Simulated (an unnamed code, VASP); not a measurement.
**CoSi in VASP and in the unnamed code**

```
Co Si
1.0
     4.43085    0.00000    0.00000
     0.00000    4.43085    0.00000
     0.00000    0.00000    4.43085
Co Si
4 4
Cartesian
  0.6772 0.6772 0.6772
  1.5382 3.7537 2.8926
  2.8926 1.5382 3.7537
  3.7537 2.8926 1.5382
  3.7388 3.7388 3.7388
  2.9074 0.6920 1.5234
  1.5234 2.9074 0.6920
  0.6920 1.5234 2.9074
```

Change from the starting cell: mode 4 (185.2 1/cm) frozen in, largest displacement +0.060 Å.

Alike in both runs: task single point; functional PBE; k mesh 10 × 10 × 10; occupations gaussian, width 0.15 eV; no spin polarisation.

```csv
,VASP,unnamed code
version,VASP 6.6.1,unnamed code
potentials or method,"VASP PAW PBE potentials, release 64 (Co, Si)","scalar-relativistic, plane waves, PAW"
plane-wave cutoff (eV),520,420
valence electrons in the cell,52,84
```

```tsv
	VASP	unnamed code	unnamed code less VASP
gap on the k mesh at the Fermi level (eV)	none	none	-
pressure (GPa)	-0.9	-0.5	+0.38
rms of the force components (eV/Å)	0.199	0.197	-0.0018
```

Atom by atom the forces differ by 0.002 eV/Å (rms over components). A gap of «none» marks a metal or a gap that the smearing closes. VASP's potentials hold 52 valence electrons a cell and the unnamed code's 84, so a difference there can come from the potentials and not from the codes.

Cost of the runs:

|  | VASP | unnamed code |
| --- | --- | --- |
| wall time | not given | 13 s |
| run on | 1 core | 2 threads |
| processor | virtual AMD Turin | Intel Xeon at 2.7 GHz |
| launch command | `mpirun -np 1 vasp_std > vasp.out` | `dft run input.yaml --threads 2 --pin off --max-ram 5120MiB --backend cpu --events-out ev --progress --plain --runs-dir out` |

Each time is that of a single run on a shared host, so it is rough. A time includes anything else that the run computed. The unnamed code was a development build.
